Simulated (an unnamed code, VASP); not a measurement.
## One calculation of BaO, two programs

```
Ba O
1.0
     3.91119    0.00000    0.00000
     1.95560    3.38719    0.00000
     1.95560    1.12906    3.19348
Ba O
1 1
Direct
  0.00000 0.00000 0.00000
  0.50000 0.50000 0.50000
```

Alike in both runs: functional r2SCAN; dispersion D4; k mesh 8 × 8 × 8; no spin polarisation.

The unnamed code relaxed the structure, and its values are those at the end. VASP's run is a single point on that final structure, the one shown.

|  | VASP | unnamed code |
| --- | --- | --- |
| version | VASP 6.6.1 | unnamed code |
| potentials or method | VASP PAW PBE potentials, release 64 (Ba_sv, O_h), cutoff 1480 eV | plane waves, PAW |
| occupations | gaussian, width 0.01 eV | fixed |
| valence electrons in the cell | 16 | 16 |

|  | VASP | unnamed code | unnamed code less VASP |
| --- | --- | --- | --- |
| pressure (GPa) | 1.7 | 0.0 | -1.67 |

VASP's potentials were made for PBE, not for r2SCAN.

Spin-orbit coupling is off throughout.
